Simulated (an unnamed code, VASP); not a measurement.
**Two plane-wave programs on Be2TeI**

```xyz
8
Lattice="-1.9209 3.3272 0.0000 0.0000 0.0000 6.5370 5.7628 3.3272 0.0000" Properties=species:S:1:pos:R:3 pbc="T T T"
Be    0.0000    4.4362    1.3805
Be    3.8419    4.4362    1.3805
Be    0.0000    4.4362    5.1566
Be    3.8419    4.4362    5.1566
Te    1.9209    3.3272    0.0000
Te    3.8419    6.6544    0.0000
I     0.0000    2.2181    3.2685
I     3.8419    2.2181    3.2685
```

Alike in both runs: task single point; functional PBE; k mesh 6 × 4 × 4; occupations gaussian, width 0.2 eV; no spin polarisation.

|  | VASP | unnamed code |
| --- | --- | --- |
| version | VASP 6.6.1 | unnamed code |
| potentials or method | VASP PAW PBE potentials, release 64 (Be, Te, I), cutoff 520 eV | scalar-relativistic, plane waves, PAW |
| valence electrons in the cell | 34 | 74 |

```tsv
	VASP	unnamed code	unnamed code less VASP
gap on the k mesh at the Fermi level (eV)	none	none	-
pressure (GPa)	0.1	0.0	-0.05
rms of the force components (eV/Å)	0.009	0.008	-0.0005
```

Atom by atom the forces differ by 0.003 eV/Å (rms over components). A gap of «none» marks a metal or a gap that the smearing closes. VASP's potentials hold 34 valence electrons a cell and the unnamed code's 74, so a difference there can come from the potentials and not from the codes.

Spin-orbit coupling is off throughout.

Cost of the runs:

|  | VASP | unnamed code |
| --- | --- | --- |
| wall time | not given | 9.9 s |
| run on | 1 core | 1 thread |
| processor | virtual AMD Turin | AMD EPYC 9R45 (Zen 5) |
| launch command | `mpirun -np 1 vasp_std > vasp.out` | `dft run input.yaml --threads 1 --pin off --max-ram 2048MiB --backend cpu --events-out ev --progress --plain --runs-dir out` |

Each run was timed once on a shared host, so it is rough. A run may also have computed things that aren't shown. The unnamed code was a development build. These times show the scale of the cost.
